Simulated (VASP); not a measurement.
# Pt in VASP: relaxation of the atoms with PBE

Aim: the relaxation of the atoms of Pt with PBE.

Program: VASP 6.6.1. These are calculated values, not measurements. Logs are shortened: lines on timing, memory, paths and dates and some standing lists are left out, and cuts for length are marked.

### 1 The cell of the first run

The cell holds a slab with vacuum, 5 atoms: a = 2.808 Å, b = 2.808 Å, c = 25.171 Å, α = 90.00°, β = 90.00°, γ = 120.00°.

### 2 Relaxation of the atoms, PBE

The input, INCAR:

```
PREC = Accurate
ENCUT = 520
EDIFF = 1E-7
ISMEAR = -1
SIGMA = 0.08
LREAL = F
LASPH = T
NELM = 60
ALGO = Normal
ISIF = 2
LWAVE = F
LCHARG = F
LDIPOL = T
IDIPOL = 3
DIPOL = 0.5 0.5 0.500
GGA = PE
IBRION = 2
NSW = 32
EDIFFG = -0.01
```

The input, KPOINTS:

```
Automatic mesh
0
Gamma
  13 13 1
```

The input, POSCAR:

```
Pt
1.0
    2.8080030017      0.0000000000      0.0000000000
   -1.4040015008      2.4318019334      0.0000000000
    0.0000000000      0.0000000000     25.1709000000
Pt
5
Direct
    0.8333333333      0.1666666667      0.3178295407
    0.1666666667      0.8333333333      0.4097474799
    0.5000000000      0.5000000000      0.5000000200
    0.8333333333      0.1666666667      0.5902524639
    0.1666666667      0.8333333333      0.6821704957
```

Potentials or basis: VASP PAW PBE potentials, release 64 (Pt).

Run with:

```bash
$ cat potpaw_PBE.64/Pt/POTCAR > POTCAR
$ mpirun -np 1 vasp_std > vasp.out
```

OUTCAR:

```text
PREC = Accurate
   ENCUT = 520
   EDIFF = 1E-7
   ISMEAR = -1
   LREAL = F
   LASPH = T
   NELM = 60
   ISIF = 2
   GGA = PE
   IBRION = 2
   NSW = 32
   EDIFFG = -0.01

 ion  position               nearest neighbor table
   1  0.833  0.167  0.318-   2 2.83   2 2.83   2 2.83
   2  0.167  0.833  0.410-   3 2.79   3 2.79   3 2.79   1 2.83   1 2.83   1 2.83
   3  0.500  0.500  0.500-   4 2.79   4 2.79   4 2.79   2 2.79   2 2.79   2 2.79
   4  0.833  0.167  0.590-   3 2.79   3 2.79   3 2.79   5 2.83   5 2.83   5 2.83
   5  0.167  0.833  0.682-   4 2.83   4 2.83   4 2.83

  LATTYP: Found a hexagonal cell.
 ALAT       =     2.8080030017
 C/A-ratio  =     8.9639861442

  Lattice vectors:

 A1 = (   2.8080030017,   0.0000000000,   0.0000000000)
 A2 = (  -1.4040015008,   2.4318019334,   0.0000000000)
 A3 = (   0.0000000000,   0.0000000000,  25.1709000000)

Analysis of symmetry for initial positions (statically):
=====================================================================
 Subroutine PRICEL returns:
 Original cell was already a primitive cell.

 Routine SETGRP: Setting up the symmetry group for a
 hexagonal supercell.

 Subroutine GETGRP returns: Found 12 space group operations
 (whereof  4 operations were pure point group operations)
 out of a pool of 24 trial point group operations.

The static configuration has the point symmetry C_2h.
 The point group associated with its full space group is D_3d.

Analysis of symmetry for dynamics (positions and initial velocities):
=====================================================================
 Subroutine PRICEL returns:
 Original cell was already a primitive cell.

 Routine SETGRP: Setting up the symmetry group for a
 hexagonal supercell.

 Subroutine GETGRP returns: Found 12 space group operations
 (whereof  4 operations were pure point group operations)
 out of a pool of 24 trial point group operations.

The dynamic configuration has the point symmetry C_2h.
 The point group associated with its full space group is D_3d.

 Subroutine INISYM returns: Found 12 space group operations
 (whereof  4 operations are pure point group operations),
 and found     1 'primitive' translations

----------------------------------------------------------------------------------------

                                     Primitive cell
[... 103 lines left out ...]
   PSTRESS=    0.0 pullay stress
   NELECT =      50.0000    total number of electrons
   NUPDOWN=      -1.0000    fix difference up-down
   EMIN   =  10.00;   EMAX   =-10.00  energy-range for DOS
   EFERMI =   0.00;   METHOD = LEGACY
   ISMEAR =    -1;   SIGMA  =   0.08  broadening in eV -4-tet -1-fermi 0-gaus
   EFERMI_NEDOS =   21; number of points for ismear=-14 and -15
   IALGO  =     38    algorithm
   IMIX   =      4    mixing-type and parameters
     AMIX     =   0.40;   BMIX     =  1.00
     AMIX_MAG =   1.60;   BMIX_MAG =  1.00
  volume/ion in A,a.u.               =      34.38       231.98
  Fermi-wavevector in a.u.,A,eV,Ry     =   1.084734  2.049850 16.009271  1.176648
  Thomas-Fermi vector in A             =   2.220831
   LORBIT       =      0    0 simple, 1 ext, 2 COOP (PROOUT), +10 PAW based schemes
   GGA     = PE    functional components
   LHFCALC =     F    Hartree Fock is set to
   AEXX    =    0.0000 exact exchange contribution
   IVDW    =     0    specifies the selected vdW correction
   LEPSILON=     F    determine dielectric tensor
   LRPA    =     F    only Hartree local field effects (RPA)
 conjugate gradient relaxation of ions
 non-spin polarized calculation
  energy-cutoff  :      520.00
  volume of cell :      171.88
 maximum number of plane-waves:      4655
 NGX is ok and might be reduce to    24

--------------------------------------- Ionic step        1  -------------------------------------------

 number of electron      49.9999999 magnetization

 Free energy of the ion-electron system (eV)
  ---------------------------------------------------
  ext. energy  EPLUGINS =         0.00000000
  ---------------------------------------------------
  free energy    TOTEN  =       -29.30608961 eV

  energy without entropy =      -29.08272735  energy(sigma->0) =      -29.19440848

------------------------ aborting loop because EDIFF is reached ----------------------------------------

  FORCE on cell =-STRESS in cart. coord.  units (eV):
  Direction    XX          YY          ZZ          XY          YZ          ZX
  --------------------------------------------------------------------------------------
  -------------------------------------------------------------------------------------
  Total       -4.2186341     -4.2186341     -0.2014287     -0.0000000      0.0000000     -0.0000000
  in kB      -39.3240215    -39.3240215     -1.8776192     -0.0000000      0.0000000     -0.0000000
  external PRESSURE =     -26.8418874 kB  Pullay stress =       0.0000000 kB
[... 65 lines left out ...]
--------------------------------------- Ionic step        3  -------------------------------------------

 number of electron      49.9999999 magnetization

 dipolmoment           0.000000      0.000000      0.000010 electrons x Angstroem

 Free energy of the ion-electron system (eV)
  ---------------------------------------------------
  ext. energy  EPLUGINS =         0.00000000
  ---------------------------------------------------
  free energy    TOTEN  =       -29.30612485 eV

  energy without entropy =      -29.08264205  energy(sigma->0) =      -29.19438345

 E-fermi :   1.6845     XC(G=0):  -6.7382

 val. band max:        1.6830292022   @ k =   0.2308   0.0769   0.0000
 cond. band min:       1.6859197590   @ k =   0.0769  -0.0000   0.0000
 fundamental gap:      0.0028905568
 Fermi energy:         1.6845138012

 k-point     1 :       0.0000    0.0000    0.0000
  band No.  band energies     occupation
      1      -7.7967      2.00000
      2      -6.7791      2.00000
      3      -5.7409      2.00000
      4      -5.1026      2.00000
      5      -5.0627      2.00000
      6      -2.0222      2.00000
[... 682 lines left out ...]
     29       6.7905      0.00000
     30       7.2289      0.00000

------------------------ aborting loop because EDIFF is reached ----------------------------------------

 vacuum level on the upper side and lower side of the slab       (xc-potential included)        -0.023        -0.023

  FORCE on cell =-STRESS in cart. coord.  units (eV):
  Direction    XX          YY          ZZ          XY          YZ          ZX
  --------------------------------------------------------------------------------------
  -------------------------------------------------------------------------------------
  Total       -4.1958965     -4.1958965     -0.1629786     -0.0000000      0.0000000      0.0000000
  in kB      -39.1120737    -39.1120737     -1.5192060     -0.0000000      0.0000000      0.0000000
  external PRESSURE =     -26.5811178 kB  Pullay stress =       0.0000000 kB
[... 20 lines left out ...]
  FREE ENERGIE OF THE ION-ELECTRON SYSTEM (eV)
  ---------------------------------------------------
  free  energy   TOTEN  =       -29.3061248505 eV

  energy  without entropy=      -29.0826420512  energy(sigma->0) =      -29.19438345

 reached required accuracy - stopping structural energy minimisation

 vacuum level on the upper side and lower side of the slab         7.337         7.337
```

OSZICAR:

```text
N       E                     dE             d eps       ncg     rms          rms(c)
DAV:   1     0.335869996033E+03    0.33587E+03   -0.23242E+04  1260   0.146E+03
DAV:   2    -0.119509743255E+02   -0.34782E+03   -0.32829E+03  1576   0.293E+02
DAV:   3    -0.303569843258E+02   -0.18406E+02   -0.16895E+02  1586   0.594E+01
DAV:   4    -0.311925112521E+02   -0.83553E+00   -0.80749E+00  1452   0.126E+01
[... 39 lines left out ...]
DAV:   3    -0.293061252258E+02    0.54624E-05   -0.20100E-05  1414   0.327E-02    0.676E-03
DAV:   4    -0.293061253139E+02   -0.88091E-07   -0.57985E-06  1362   0.155E-02    0.115E-02
DAV:   5    -0.293061248178E+02    0.49603E-06   -0.30076E-06  1366   0.130E-02    0.455E-03
DAV:   6    -0.293061249437E+02   -0.12586E-06   -0.26767E-07   846   0.318E-03    0.280E-03
DAV:   7    -0.293061248505E+02    0.93202E-07   -0.31081E-07   678   0.379E-03
   3 F= -.29306125E+02 E0= -.29194383E+02  d E =-.352443E-04
```

CONTCAR:

```text
Pt
   1.00000000000000
     2.8080030016999999    0.0000000000000000    0.0000000000000000
    -1.4040015008000000    2.4318019334000001    0.0000000000000000
     0.0000000000000000    0.0000000000000000   25.1708999999999996
  Pt
     5
Direct
     0.8333333332999970    0.1666666667000030    0.3178872222604968
     0.1666666667000030    0.8333333332999970    0.4097320694786574
     0.5000000000000000    0.5000000000000000    0.5000000200000017
     0.8333333332999970    0.1666666667000030    0.5902678743213414
     0.1666666667000030    0.8333333332999970    0.6821128141395062

  0.00000000E+00  0.00000000E+00  0.00000000E+00
  0.00000000E+00  0.00000000E+00  0.00000000E+00
  0.00000000E+00  0.00000000E+00  0.00000000E+00
  0.00000000E+00  0.00000000E+00  0.00000000E+00
  0.00000000E+00  0.00000000E+00  0.00000000E+00
```

It took 6.8 min on 1 thread of Oxide Virtual Turin-like, shared host; peak memory 0.33 GiB.

Results:

```
Free energy                  : -29.3061 eV
Energy gained by relaxing    : 0.0 meV/atom
Ionic steps                  : 3
Largest force after relaxing : 0.008 eV/Å
```

Forces in eV/Å, atoms in the order of the input:
```
Pt   0.000  0.000  0.007
Pt   0.000  0.000  0.008
Pt   0.000  0.000  0.000
Pt   0.000  0.000 -0.008
Pt   0.000  0.000 -0.007
```

Final structure:
```yaml
crystal:
  lattice:
    - [2.80800, 0.00000, 0.00000]
    - [-1.40400, 2.43180, 0.00000]
    - [0.00000, 0.00000, 25.17090]
  atoms:
    - { symbol: Pt, position: [0.83333, 0.16667, 0.31789] }
    - { symbol: Pt, position: [0.16667, 0.83333, 0.40973] }
    - { symbol: Pt, position: [0.50000, 0.50000, 0.50000] }
    - { symbol: Pt, position: [0.83333, 0.16667, 0.59027] }
    - { symbol: Pt, position: [0.16667, 0.83333, 0.68211] }
```

Levels at points of the mesh, in eV from the Fermi level:
```
           k point  band 22  band 23  band 24  band 25  band 26  band 27  band 28  band 29
(0.00, 0.00, 0.00)    -1.39    -1.39    -0.92    -0.92    -0.34    -0.34    -0.10    -0.01
```

Caveat: the highest band is partly filled, so the run has too few bands; spin-orbit coupling is left out, which moves the levels of the heavy elements.
